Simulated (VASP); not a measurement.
# TiTe2 in VASP: single point with PBE+D3(BJ)+U

Aim: the single point of TiTe2 with PBE+D3(BJ)+U.

Program: VASP 6.6.1. These are calculated values, not measurements. Logs are shortened: lines on timing, memory, paths and dates and some standing lists are left out, and cuts for length are marked.

## 1. The cell of the first run

The cell holds a slab with vacuum, 3 atoms: a = 3.687 Å, b = 3.687 Å, c = 24.668 Å, α = 90.00°, β = 90.00°, γ = 120.00°.

## 2. Single point, PBE+D3(BJ)+U

File INCAR:

```
SYSTEM = TiTe2
PREC = Accurate
ENCUT = 400
EDIFF = 1E-6
ISMEAR = 0
SIGMA = 0.05
LREAL = .FALSE.
LASPH = .TRUE.
NELM = 200
ALGO = Normal
ISIF = 2
LWAVE = .FALSE.
LCHARG = .TRUE.
LMAXMIX = 4
LDAU = .TRUE.
LDAUTYPE = 2
LDAUL = 2 -1
LDAUU = 3 0
LDAUJ = 0 0
LDAUPRINT = 1
LDIPOL = .TRUE.
IDIPOL = 3
DIPOL = 0.5 0.5 0.255
GGA = PE
IVDW = 12
LELF = .TRUE.
LVHAR = .TRUE.
LVACPOTAV = .TRUE.
NBANDS = 19
GGA_COMPAT = .FALSE.
NELMDL = -8
```

File KPOINTS:

```
Automatic mesh
0
G
  9 9 1
  0 0 0
```

File POSCAR:

```
TiTe2
1.0
    3.6870851376      0.0000000000      0.0000000000
   -1.8435425688      3.1931093951      0.0000000000
    0.0000000000      0.0000000000     24.6676248448
Ti Te
1 2
Direct
    0.0000000000      0.0000000000      0.2550673707
    0.3333333333      0.6666666667      0.3277093953
    0.3333333333      0.6666666667      0.1824253461
```

Potentials or basis: VASP PAW PBE potentials, release 64 (Ti_sv, Te).

Run with:

```console
$ cat potpaw_PBE.64/Ti_sv/POTCAR potpaw_PBE.64/Te/POTCAR > POTCAR
$ mpirun -np 1 vasp_std > vasp.out
```

OUTCAR:

```text
SYSTEM = TiTe2
   PREC = Accurate
   ENCUT = 400
   EDIFF = 1E-6
   ISMEAR = 0
   LREAL = .FALSE.
   LASPH = .TRUE.
   NELM = 200
   ISIF = 2
   GGA = PE
   IVDW = 12
   NELMDL = -8
 IVDW          = 12

 ion  position               nearest neighbor table
   1  0.000  0.000  0.255-   2 2.78   3 2.78   2 2.78   3 2.78   2 2.78   3 2.78
   2  0.333  0.667  0.328-   1 2.78   1 2.78   1 2.78   3 3.58
   3  0.333  0.667  0.182-   1 2.78   1 2.78   1 2.78   2 3.58

  LATTYP: Found a hexagonal cell.
 ALAT       =     3.6870851376
 C/A-ratio  =     6.6902780718

  Lattice vectors:

 A1 = (   3.6870851376,   0.0000000000,   0.0000000000)
 A2 = (  -1.8435425688,   3.1931093951,   0.0000000000)
 A3 = (   0.0000000000,   0.0000000000,  24.6676248448)

Analysis of symmetry for initial positions (statically):
=====================================================================
 Subroutine PRICEL returns:
 Original cell was already a primitive cell.

 Routine SETGRP: Setting up the symmetry group for a
 hexagonal supercell.

 Subroutine GETGRP returns: Found 12 space group operations
 (whereof  6 operations were pure point group operations)
 out of a pool of 24 trial point group operations.

The static configuration has the point symmetry C_3v.
 The point group associated with its full space group is D_3h.

Analysis of symmetry for dynamics (positions and initial velocities):
=====================================================================
 Subroutine PRICEL returns:
 Original cell was already a primitive cell.

 Routine SETGRP: Setting up the symmetry group for a
 hexagonal supercell.

 Subroutine GETGRP returns: Found 12 space group operations
 (whereof  6 operations were pure point group operations)
 out of a pool of 24 trial point group operations.

The dynamic configuration has the point symmetry C_3v.
 The point group associated with its full space group is D_3h.

 Subroutine INISYM returns: Found 12 space group operations
 (whereof  6 operations are pure point group operations),
 and found     1 'primitive' translations

----------------------------------------------------------------------------------------

                                     Primitive cell

  volume of cell :     290.4185

  direct lattice vectors                    reciprocal lattice vectors
     3.687085138  0.000000000  0.000000000     0.271216954  0.156587181  0.000000000
    -1.843542569  3.193109395  0.000000000     0.000000000  0.313174363  0.000000000
     0.000000000  0.000000000 24.667624845     0.000000000  0.000000000  0.040538966

  length of vectors
     3.687085138  3.687085138 24.667624845     0.313174363  0.313174363  0.040538966

  position of ions in fractional coordinates (direct lattice)
     0.000000000  0.000000000  0.255067371
     0.333333333  0.666666667  0.327709395
     0.333333333  0.666666667  0.182425346

  ion indices of the primitive-cell ions
   primitive index   ion index
                 1           1
                 2           2
                 3           3

----------------------------------------------------------------------------------------

 KPOINTS: Automatic mesh

Automatic generation of k-mesh.
 Grid dimensions read from file:
 generate k-points for:    9    9    1

 Generating k-lattice:

  Cartesian coordinates                     Fractional coordinates (reciprocal lattice)
     0.030135217  0.017398576  0.000000000     0.111111111  0.000000000  0.000000000
     0.000000000  0.034797151  0.000000000     0.000000000  0.111111111  0.000000000
     0.000000000  0.000000000  0.040538966     0.000000000  0.000000000  1.000000000
[... 36 lines left out ...]
   ISTART =      0    job   : 0-new  1-cont  2-samecut
   ICHARG =      2    charge: 1-file 2-atom 10-const
   ISPIN  =      1    spin polarized calculation?
   LNONCOLLINEAR =      F non collinear calculations
   LSORBIT =      F    spin-orbit coupling
   LASPH  =      T    aspherical Exc in radial PAW
   ENCUT  =  400.0 eV  29.40 Ry    5.42 a.u.   6.01  6.01 40.23*2*pi/ulx,y,z
   NELM   =    200;   NELMIN=  2; NELMDL= -8     # of ELM steps
   EDIFF  = 0.1E-05   stopping-criterion for ELM
   LREAL  =      F    real-space projection
   EDIFFG = 0.1E-04   stopping-criterion for IOM
   NSW    =      0    number of steps for IOM
   IBRION =     -1    ionic relax: 0-MD 1-quasi-New 2-CG
   NFREE  =      0    steps in history (QN), initial steepest desc. (CG)
   ISIF   =      2    stress and relaxation
   ISYM   =      2    0-nonsym 1-usesym 2-fastsym
   POTIM  = 0.5000    time-step for ionic-motion
   TEBEG  =    0.0;   TEEND  =   0.0 temperature during run
   PSTRESS=    0.0 pullay stress
   NELECT =      24.0000    total number of electrons
   NUPDOWN=      -1.0000    fix difference up-down
   EMIN   =  10.00;   EMAX   =-10.00  energy-range for DOS
   EFERMI =   0.00;   METHOD = LEGACY
   ISMEAR =     0;   SIGMA  =   0.05  broadening in eV -4-tet -1-fermi 0-gaus
   EFERMI_NEDOS =   21; number of points for ismear=-14 and -15
   IALGO  =     38    algorithm
   IMIX   =      4    mixing-type and parameters
     AMIX     =   0.40;   BMIX     =  1.00
     AMIX_MAG =   1.60;   BMIX_MAG =  1.00
  volume/ion in A,a.u.               =      96.81       653.28
  Fermi-wavevector in a.u.,A,eV,Ry     =   0.713078  1.347522  6.918297  0.508480
  Thomas-Fermi vector in A             =   1.800622
   LORBIT       =      0    0 simple, 1 ext, 2 COOP (PROOUT), +10 PAW based schemes
 LDA+U is selected, type is set to LDAUTYPE =  2
   angular momentum for each species LDAUL =     2   -1
   U (eV)           for each species LDAUU =   3.0  0.0
   J (eV)           for each species LDAUJ =   0.0  0.0
   GGA     = PE    functional components
   LHFCALC =     F    Hartree Fock is set to
   AEXX    =    0.0000 exact exchange contribution
   IVDW    =    12    specifies the selected vdW correction
   LEPSILON=     F    determine dielectric tensor
   LRPA    =     F    only Hartree local field effects (RPA)
 non-spin polarized calculation
 Gauss-broadening in eV      SIGMA  =   0.05
  energy-cutoff  :      400.00
  volume of cell :      290.42
 maximum number of plane-waves:      5334
   NGX = 13   NGY = 13   NGZ = 81

 dipolmoment           0.000000      0.000000     -0.000297 electrons x Angstroem

atom =   1  type =  1  l = 2

 onsite density matrix

spin component  1

  0.1236  0.0000  0.0000 -0.0000  0.0000
  0.0000  0.3052  0.0000 -0.0000 -0.0000
  0.0000  0.0000  0.0448 -0.0000  0.0000
 -0.0000 -0.0000 -0.0000  0.3052  0.0000
  0.0000 -0.0000  0.0000  0.0000  0.1236

spin component  2

  0.1236  0.0000  0.0000 -0.0000  0.0000
  0.0000  0.3052  0.0000 -0.0000 -0.0000
  0.0000  0.0000  0.0448 -0.0000  0.0000
 -0.0000 -0.0000 -0.0000  0.3052  0.0000
  0.0000 -0.0000  0.0000  0.0000  0.1236

 occupancies and eigenvectors

  o =  0.0448  v =  0.0000 -0.0000 -1.0000  0.0000  0.0000  0.0000  0.0000  0.0000  0.0000  0.0000      0.0000  0.0000  0.0000  0.0000  0.0000  0.0000  0.0000  0.0000  0.0000  0.0000
  o =  0.0448  v =  0.0000  0.0000  0.0000  0.0000  0.0000  0.0000 -0.0000 -1.0000  0.0000  0.0000      0.0000  0.0000  0.0000  0.0000  0.0000  0.0000  0.0000  0.0000  0.0000  0.0000
  o =  0.1236  v =  0.0000  0.0000  0.0000  0.0000  0.0000  0.0000 -0.0000 -0.0000 -0.0000 -1.0000      0.0000  0.0000  0.0000  0.0000  0.0000  0.0000  0.0000  0.0000  0.0000  0.0000
  o =  0.1236  v =  0.0000 -0.0000 -0.0000 -0.0000 -1.0000  0.0000  0.0000  0.0000  0.0000  0.0000      0.0000  0.0000  0.0000  0.0000  0.0000  0.0000  0.0000  0.0000  0.0000  0.0000
  o =  0.1236  v =  0.0000  0.0000  0.0000  0.0000  0.0000  1.0000  0.0000  0.0000  0.0000  0.0000      0.0000  0.0000  0.0000  0.0000  0.0000  0.0000  0.0000  0.0000  0.0000  0.0000
  o =  0.1236  v =  1.0000  0.0000  0.0000  0.0000  0.0000  0.0000  0.0000  0.0000  0.0000  0.0000      0.0000  0.0000  0.0000  0.0000  0.0000  0.0000  0.0000  0.0000  0.0000  0.0000
  o =  0.3052  v =  0.0000  0.0000  0.0000  1.0000 -0.0000  0.0000  0.0000  0.0000  0.0000  0.0000      0.0000  0.0000  0.0000  0.0000  0.0000  0.0000  0.0000  0.0000  0.0000  0.0000
  o =  0.3052  v =  0.0000  0.0000  0.0000  0.0000  0.0000  0.0000  0.0000  0.0000  1.0000 -0.0000      0.0000  0.0000  0.0000  0.0000  0.0000  0.0000  0.0000  0.0000  0.0000  0.0000
  o =  0.3052  v =  0.0000  0.0000  0.0000  0.0000  0.0000  0.0000 -1.0000  0.0000  0.0000  0.0000      0.0000  0.0000  0.0000  0.0000  0.0000  0.0000  0.0000  0.0000  0.0000  0.0000
  o =  0.3052  v =  0.0000 -1.0000  0.0000  0.0000  0.0000  0.0000  0.0000  0.0000  0.0000  0.0000      0.0000  0.0000  0.0000  0.0000  0.0000  0.0000  0.0000  0.0000  0.0000  0.0000

 number of electron      24.0000004 magnetization

 dipolmoment           0.000000      0.000000      0.000000 electrons x Angstroem

 Free energy of the ion-electron system (eV)
  ---------------------------------------------------
  ext. energy  EPLUGINS =         0.00000000
  ---------------------------------------------------
  free energy    TOTEN  =       -13.74198474 eV

  energy without entropy =      -13.74198464  energy(sigma->0) =      -13.74198469

 E-fermi :  -1.8168     XC(G=0):  -3.1941

 val. band max:       -1.9716177384   @ k =   0.0000   0.0000   0.0000
 cond. band min:      -1.6536608017   @ k =   0.4444  -0.0000   0.0000
 fundamental gap:      0.3179569366
 Fermi energy:        -1.8167701768

 k-point     1 :       0.0000    0.0000    0.0000
  band No.  band energies     occupation
      1     -59.7582      2.00000
      2     -36.0456      2.00000
      3     -36.0456      2.00000
      4     -35.8518      2.00000
      5     -13.8524      2.00000
      6     -12.9574      2.00000
[... 241 lines left out ...]
      6     -11.5393      2.00000
[... 11 lines left out ...]
     18       2.6516      0.00000
     19       3.2460      0.00000

------------------------ aborting loop because EDIFF is reached ----------------------------------------

 Edisp (eV)   -1.06394

 E8    (eV) :    -0.5200

  FORCE on cell =-STRESS in cart. coord.  units (eV):
  Direction    XX          YY          ZZ          XY          YZ          ZX
  --------------------------------------------------------------------------------------
  -------------------------------------------------------------------------------------
  Total       0.97206     0.97206     0.39756     0.00000     0.00000     0.00000
  in kB       5.36265     5.36265     2.19325     0.00000     0.00000     0.00000
  external pressure =        4.31 kB  Pullay stress =        0.00 kB

 VOLUME and BASIS-vectors are now :
 -----------------------------------------------------------------------------
  energy-cutoff  :      400.00
  volume of cell :      290.42
      direct lattice vectors                 reciprocal lattice vectors
     3.687085138  0.000000000  0.000000000     0.271216954  0.156587181  0.000000000
    -1.843542569  3.193109395  0.000000000     0.000000000  0.313174363  0.000000000
     0.000000000  0.000000000 24.667624845     0.000000000  0.000000000  0.040538966

 POSITION                                       TOTAL-FORCE (eV/Angst)
 -----------------------------------------------------------------------------------
      0.00000      0.00000      6.29191         0.000000      0.000000      0.000000
     -0.00000      2.12874      8.08381         0.000000      0.000000      0.132900
     -0.00000      2.12874      4.50000         0.000000      0.000000     -0.132900
 -----------------------------------------------------------------------------------
    total drift:                                0.000000     -0.000000      0.000050

  FREE ENERGIE OF THE ION-ELECTRON SYSTEM (eV)
  ---------------------------------------------------
  free  energy   TOTEN  =       -14.8059276441 eV

  energy  without entropy=      -14.8059275466  energy(sigma->0) =      -14.80592760

 vacuum level on the upper side and lower side of the slab         3.261         3.261
```

Wall time 1.8 min (1 thread of Intel Xeon 8481C, shared host); peak memory 0.3 GiB.

What came out:

```yaml
Free_energy: -14.8059 eV
Largest_force: 0.133 eV/Å
Band_gap_on_the_k_mesh: 0.32 eV (least direct gap 0.62 eV)
Dispersion_energy_per_atom: -0.355 eV
```

Forces in eV/Å, atoms in the order of the input:
```
Ti   0.000  0.000  0.000
Te   0.000  0.000  0.133
Te   0.000  0.000 -0.133
```

Levels at points of the mesh, in eV from the valence-band top:
| k point | band 9 | band 10 | band 11 | band 12 | band 13 | band 14 | band 15 | band 16 |
| --- | --- | --- | --- | --- | --- | --- | --- | --- |
| (0.00, 0.00, 0.00) | -0.52 | -0.52 | 0.00 | 0.00 | 1.26 | 2.90 | 2.90 | 3.20 |

Eigenvalues of the final occupation matrices:
```csv
site,spin,trace,eigenvalues
site 1 d,1,0.90,0.04 0.12 0.12 0.31 0.31
site 1 d,2,0.90,0.04 0.12 0.12 0.31 0.31
```

Caveat: spin-orbit coupling is left out, which moves the levels of the heavy elements; the U is typed as a test and isn't derived for this compound.
